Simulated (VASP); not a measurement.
# MnO (Fm-3m) in VASP: further runs

MnO is run at these levels: PBE; tasks: single point.

Everything below comes from runs of VASP 6.6.1. Logs are shortened: lines on timing, memory, paths and dates and some standing lists are left out, and cuts for length are marked.

### Step 1. The cell of the first run

It takes space group Fm-3m (No. 225, cubic). The conventional cell has a = 4.144 Å, b = 4.144 Å, c = 4.144 Å, α = 90.00°, β = 90.00°, γ = 90.00°. Within 2.7 Å of Mn (site symmetry m-3m) lie 6 O at 2.07 Å. O (site symmetry m-3m) has 6 Mn at 2.07 Å within 2.7 Å.

### Step 2. Single point, PBE (8.90 Å³/atom)

INCAR

```
ALGO = Normal
EDIFF = 1E-6
ENCUT = 600
GGA = PE
GGA_COMPAT = False
ISIF = 2
ISMEAR = 0
LASPH = True
LCHARG = True
LELF = True
LREAL = False
LVHAR = True
LWAVE = False
NBANDS = 16
NELM = 120
PREC = Accurate
SIGMA = 0.05
```

KPOINTS

```
k-points
0
Gamma
  14 14 14
```

POSCAR

```
MnO
1.0
    0.0000000000      2.0722133582      2.0722133582
    2.0722133582      0.0000000000      2.0722133582
    2.0722133582      2.0722133582      0.0000000000
Mn O
1 1
Direct
    0.0000000000      0.0000000000      0.0000000000
    0.5000000000      0.5000000000      0.5000000000
```

Potentials or basis: VASP PAW PBE potentials, release 64 (Mn_pv, O).

Started as:

```console
cat potpaw_PBE.64/Mn_pv/POTCAR potpaw_PBE.64/O/POTCAR > POTCAR
mpirun -np 1 vasp_std > vasp.out
```

OUTCAR:

```text
EDIFF = 1E-6
   ENCUT = 600
   GGA = PE
   ISIF = 2
   ISMEAR = 0
   LASPH = True
   LREAL = False
   NELM = 120
   PREC = Accurate

 ion  position               nearest neighbor table
   1  0.000  0.000  0.000-   2 2.07   2 2.07   2 2.07   2 2.07   2 2.07   2 2.07
   2  0.500  0.500  0.500-   1 2.07   1 2.07   1 2.07   1 2.07   1 2.07   1 2.07

  LATTYP: Found a face centered cubic cell.
 ALAT       =     4.1444267164

  Lattice vectors:

 A1 = (   0.0000000000,   2.0722133582,   2.0722133582)
 A2 = (   2.0722133582,   0.0000000000,   2.0722133582)
 A3 = (   2.0722133582,   2.0722133582,   0.0000000000)

Analysis of symmetry for initial positions (statically):
=====================================================================
 Subroutine PRICEL returns:
 Original cell was already a primitive cell.

 Routine SETGRP: Setting up the symmetry group for a
 face centered cubic supercell.

 Subroutine GETGRP returns: Found 48 space group operations
 (whereof 48 operations were pure point group operations)
 out of a pool of 48 trial point group operations.

The static configuration has the point symmetry O_h .

Analysis of symmetry for dynamics (positions and initial velocities):
=====================================================================
 Subroutine PRICEL returns:
 Original cell was already a primitive cell.

 Routine SETGRP: Setting up the symmetry group for a
 face centered cubic supercell.

 Subroutine GETGRP returns: Found 48 space group operations
 (whereof 48 operations were pure point group operations)
 out of a pool of 48 trial point group operations.

The dynamic configuration has the point symmetry O_h .

 Subroutine INISYM returns: Found 48 space group operations
 (whereof 48 operations are pure point group operations),
 and found     1 'primitive' translations

----------------------------------------------------------------------------------------

                                     Primitive cell

  volume of cell :      17.7965

  direct lattice vectors                    reciprocal lattice vectors
     0.000000000  2.072213358  2.072213358    -0.241287895  0.241287895  0.241287895
     2.072213358  0.000000000  2.072213358     0.241287895 -0.241287895  0.241287895
     2.072213358  2.072213358  0.000000000     0.241287895  0.241287895 -0.241287895

  length of vectors
     2.930552235  2.930552235  2.930552235     0.417922894  0.417922894  0.417922894

  position of ions in fractional coordinates (direct lattice)
     0.000000000  0.000000000  0.000000000
     0.500000000  0.500000000  0.500000000

  ion indices of the primitive-cell ions
   primitive index   ion index
                 1           1
                 2           2

----------------------------------------------------------------------------------------

 KPOINTS: k-points

Automatic generation of k-mesh.
 Grid dimensions read from file:
 generate k-points for:   14   14   14

 Generating k-lattice:

  Cartesian coordinates                     Fractional coordinates (reciprocal lattice)
    -0.017234850  0.017234850  0.017234850     0.071428571  0.000000000  0.000000000
     0.017234850 -0.017234850  0.017234850     0.000000000  0.071428571  0.000000000
     0.017234850  0.017234850 -0.017234850     0.000000000  0.000000000  0.071428571

  Length of vectors
     0.029851635  0.029851635  0.029851635

  Shift w.r.t. Gamma in fractional coordinates (k-lattice)
     0.000000000  0.000000000  0.000000000

 Subroutine IBZKPT returns following result:
 ===========================================

 Found    104 irreducible k-points:

 Following reciprocal coordinates:
            Coordinates               Weight
  0.000000  0.000000  0.000000      1.000000
  0.071429  0.000000  0.000000      8.000000
  0.142857  0.000000  0.000000      8.000000
  0.214286  0.000000  0.000000      8.000000
  0.285714  0.000000  0.000000      8.000000
  0.357143  0.000000  0.000000      8.000000
[... 16 lines left out ...]
  0.214286  0.142857  0.000000     24.000000
  0.285714  0.142857  0.000000     24.000000
 [... further k-points ...]
   k-points           NKPTS =    104   k-points in BZ     NKDIM =    104   number of bands    NBANDS=     16
   number of dos      NEDOS =    301   number of ions     NIONS =      2
   total plane-waves  NPLWV =  13824
   dimension x,y,z NGX =    24 NGY =   24 NGZ =   24
   dimension x,y,z NGXF=    48 NGYF=   48 NGZF=   48
   ions per type =               1   1
   NGX,Y,Z   is equivalent  to a cutoff of  13.61, 13.61, 13.61 a.u.
   NGXF,Y,Z  is equivalent  to a cutoff of  27.23, 27.23, 27.23 a.u.
 SYSTEM =  unknown system
   PREC   = accura    normal or accurate (medium, high low for compatibility)
   ISTART =      0    job   : 0-new  1-cont  2-samecut
   ICHARG =      2    charge: 1-file 2-atom 10-const
   ISPIN  =      1    spin polarized calculation?
   LNONCOLLINEAR =      F non collinear calculations
   LSORBIT =      F    spin-orbit coupling
   LASPH  =      T    aspherical Exc in radial PAW
   ENCUT  =  600.0 eV  44.10 Ry    6.64 a.u.   5.85  5.85  5.85*2*pi/ulx,y,z
   NELM   =    120;   NELMIN=  2; NELMDL= -5     # of ELM steps
   EDIFF  = 0.1E-05   stopping-criterion for ELM
   LREAL  =      F    real-space projection
   EDIFFG = 0.1E-04   stopping-criterion for IOM
   NSW    =      0    number of steps for IOM
   IBRION =     -1    ionic relax: 0-MD 1-quasi-New 2-CG
   NFREE  =      0    steps in history (QN), initial steepest desc. (CG)
   ISIF   =      2    stress and relaxation
   ISYM   =      2    0-nonsym 1-usesym 2-fastsym
   POTIM  = 0.5000    time-step for ionic-motion
   TEBEG  =    0.0;   TEEND  =   0.0 temperature during run
   PSTRESS=    0.0 pullay stress
   NELECT =      19.0000    total number of electrons
   NUPDOWN=      -1.0000    fix difference up-down
   EMIN   =  10.00;   EMAX   =-10.00  energy-range for DOS
   EFERMI =   0.00;   METHOD = LEGACY
   ISMEAR =     0;   SIGMA  =   0.05  broadening in eV -4-tet -1-fermi 0-gaus
   EFERMI_NEDOS =   21; number of points for ismear=-14 and -15
   IALGO  =     38    algorithm
   IMIX   =      4    mixing-type and parameters
     AMIX     =   0.40;   BMIX     =  1.00
     AMIX_MAG =   1.60;   BMIX_MAG =  1.00
  volume/ion in A,a.u.               =       8.90        60.05
  Fermi-wavevector in a.u.,A,eV,Ry     =   1.673201  3.161892 38.090912  2.799603
  Thomas-Fermi vector in A             =   2.758214
   LORBIT       =      0    0 simple, 1 ext, 2 COOP (PROOUT), +10 PAW based schemes
   GGA     = PE    functional components
   LHFCALC =     F    Hartree Fock is set to
   AEXX    =    0.0000 exact exchange contribution
   IVDW    =     0    specifies the selected vdW correction
   LEPSILON=     F    determine dielectric tensor
   LRPA    =     F    only Hartree local field effects (RPA)
 non-spin polarized calculation
 Gauss-broadening in eV      SIGMA  =   0.05
  energy-cutoff  :      600.00
  volume of cell :       17.80
 maximum number of plane-waves:       609
   NGX = 11   NGY = 11   NGZ = 11

 number of electron      19.0000013 magnetization

 Free energy of the ion-electron system (eV)
  ---------------------------------------------------
  ext. energy  EPLUGINS =         0.00000000
  ---------------------------------------------------
  free energy    TOTEN  =       -14.84125219 eV

  energy without entropy =      -14.83362919  energy(sigma->0) =      -14.83744069

 E-fermi :   9.8654     XC(G=0): -13.2397

 val. band max:        9.8603333432   @ k =   0.4286   0.1429   0.0000
 cond. band min:       9.8673530268   @ k =   0.4286   0.2857   0.0000
 fundamental gap:      0.0070196836
 Fermi energy:         9.8654241893

 k-point     1 :       0.0000    0.0000    0.0000
  band No.  band energies     occupation
      1     -38.3774      2.00000
      2     -38.3774      2.00000
      3     -38.3774      2.00000
      4     -12.1158      2.00000
      5       5.2238      2.00000
      6       5.2238      2.00000
[... 8 lines left out ...]
     15      29.1350      0.00000
     16      29.1350      0.00000

 k-point     2 :       0.0714    0.0000    0.0000
  band No.  band energies     occupation
      1     -38.3859      2.00000
      2     -38.3783      2.00000
      3     -38.3783      2.00000
      4     -12.0537      2.00000
      5       4.8409      2.00000
      6       5.0320      2.00000
[... 8 lines left out ...]
     15      29.0075      0.00000
     16      29.0075      0.00000

 k-point     3 :       0.1429    0.0000    0.0000
  band No.  band energies     occupation
      1     -38.4097      2.00000
      2     -38.3809      2.00000
      3     -38.3809      2.00000
      4     -11.8759      2.00000
      5       3.9482      2.00000
      6       4.5845      2.00000
[... 8 lines left out ...]
     15      28.4938      0.00000
     16      28.4938      0.00000

 k-point     4 :       0.2143    0.0000    0.0000
  band No.  band energies     occupation
      1     -38.4440      2.00000
      2     -38.3847      2.00000
      3     -38.3847      2.00000
      4     -11.6079      2.00000
      5       2.8971      2.00000
      6       4.0730      2.00000
[... 8 lines left out ...]
     15      27.5001      0.00000
     16      27.5001      0.00000
[... 324 lines left out ...]
 k-point    22 :       0.1429    0.1429    0.0000
  band No.  band energies     occupation
      1     -38.4074      2.00000
      2     -38.3885      2.00000
      3     -38.3884      2.00000
      4     -11.8127      2.00000
      5       3.4045      2.00000
      6       4.7721      2.00000
[... 8 lines left out ...]
     15      27.7425      0.00000
     16      27.7425      0.00000

 k-point    23 :       0.2143    0.1429    0.0000
  band No.  band energies     occupation
      1     -38.4294      2.00000
      2     -38.3938      2.00000
      3     -38.3920      2.00000
      4     -11.6326      2.00000
      5       2.7990      2.00000
      6       4.4193      2.00000
[... 8 lines left out ...]
     15      26.7469      0.00000
     16      27.2211      0.00000

 k-point    24 :       0.2857    0.1429    0.0000
  band No.  band energies     occupation
      1     -38.4602      2.00000
      2     -38.3989      2.00000
      3     -38.3962      2.00000
      4     -11.3860      2.00000
      5       2.1733      2.00000
      6       3.8583      2.00000
[... 8 lines left out ...]
     15      25.4059      0.00000
     16      26.5580      0.00000

 [... further k-points ...]

------------------------ aborting loop because EDIFF is reached ----------------------------------------

  FORCE on cell =-STRESS in cart. coord.  units (eV):
  Direction    XX          YY          ZZ          XY          YZ          ZX
  --------------------------------------------------------------------------------------
  -------------------------------------------------------------------------------------
  Total       -0.7163452     -0.7163452     -0.7163452      0.0000000     -0.0000000      0.0000000
  in kB      -64.4910600    -64.4910600    -64.4910600      0.0000000     -0.0000000      0.0000000
  external PRESSURE =     -64.4910600 kB  Pullay stress =       0.0000000 kB

 VOLUME and BASIS-vectors are now :
 -----------------------------------------------------------------------------
  energy-cutoff  :      600.00
  volume of cell :       17.80
      direct lattice vectors                 reciprocal lattice vectors
     0.000000000  2.072213358  2.072213358    -0.241287895  0.241287895  0.241287895
     2.072213358  0.000000000  2.072213358     0.241287895 -0.241287895  0.241287895
     2.072213358  2.072213358  0.000000000     0.241287895  0.241287895 -0.241287895

 POSITION                                       TOTAL-FORCE (eV/Angst)
 -----------------------------------------------------------------------------------
      0.00000      0.00000      0.00000         0.000000      0.000000      0.000000
      2.07221      2.07221      2.07221         0.000000      0.000000      0.000000
 -----------------------------------------------------------------------------------
    total drift:                                0.000000     -0.000000     -0.000000

  FREE ENERGIE OF THE ION-ELECTRON SYSTEM (eV)
  ---------------------------------------------------
  free  energy   TOTEN  =       -14.8412521905 eV

  energy  without entropy=      -14.8336291895  energy(sigma->0) =      -14.83744069
```

Run time: 26 s. Hardware: 1 thread of Intel Xeon 8481C, shared host; peak memory 0.16 GiB.

Results:

```
Free energy            : -14.8413 eV
Pressure               : -6.4 GPa
Band gap on the k mesh : zero (an odd number of electrons rules out a gap without spin polarisation)
```

Caveat: the cell stands under tension; an odd number of electrons without spin polarisation forces a metal; a magnetic or distorted state may lie lower; the run has no spin polarisation; semilocal functionals often make such compounds metallic where correlation or magnetic order opens a gap, which also shifts bond lengths.

### Step 3. Single point, PBE (8.63 Å³/atom)

This run uses another cell than the first one, of 8.63 Å³/atom.

INCAR

```
SYSTEM = MnO
ALGO     = Normal         ! electronic algorithm
EDIFF    = 1E-6           ! SCF threshold, eV
ENCUT    = 600            ! plane-wave cutoff, eV
GGA      = PE             ! functional
GGA_COMPAT= .FALSE.      
ISIF     = 2              ! what is computed and relaxed
ISMEAR   = 0              ! smearing method
LASPH    = .TRUE.         ! aspherical terms in the spheres
LCHARG   = .FALSE.        ! write CHGCAR
LREAL    = .FALSE.        ! projectors in reciprocal space
LWAVE    = .FALSE.        ! write WAVECAR
NBANDS   = 16             ! bands
NELM     = 120            ! most SCF steps
PREC     = Accurate       ! precision mode
SIGMA    = 0.05           ! smearing width, eV
```

KPOINTS

```
k-points
0
G
  14 14 14
  0 0 0
```

POSCAR

```
MnO
1.0
    0.0000000000      2.0511003835      2.0511003835
    2.0511003835      0.0000000000      2.0511003835
    2.0511003835      2.0511003835      0.0000000000
Mn O
1 1
Direct
    0.0000000000      0.0000000000      0.0000000000
    0.5000000000      0.5000000000      0.5000000000
```

Potentials or basis: VASP PAW PBE potentials, release 64 (Mn_pv, O).

Started as:

```console
cat potpaw_PBE.64/Mn_pv/POTCAR potpaw_PBE.64/O/POTCAR > POTCAR
mpirun -np 1 vasp_std > vasp.out
```

Run time: 37 s. Hardware: 1 thread of Intel Xeon 8481C, shared host; peak memory 0.16 GiB.

Results (log left out):

```yaml
Free_energy: -14.8498 eV
Pressure: 0.7 GPa
Band_gap_on_the_k_mesh: zero (an odd number of electrons rules out a gap without spin polarisation)
```

Levels at points of the mesh, in eV from the Fermi level:
```tsv
k point	band 8	band 9	band 10	band 11	band 12	band 13
(0.00, 0.00, 0.00)	-1.73	-1.73	-1.73	-0.93	-0.93	1.68
(0.50, 0.00, 0.00)	-0.22	-0.22	0.04	2.45	2.45	4.96
(0.50, 0.50, 0.00)	-3.51	-0.22	0.28	0.28	0.56	8.22
```

Caveat: an odd number of electrons without spin polarisation forces a metal; a magnetic or distorted state may lie lower; the run has no spin polarisation; semilocal functionals often make such compounds metallic where correlation or magnetic order opens a gap, which also shifts bond lengths.
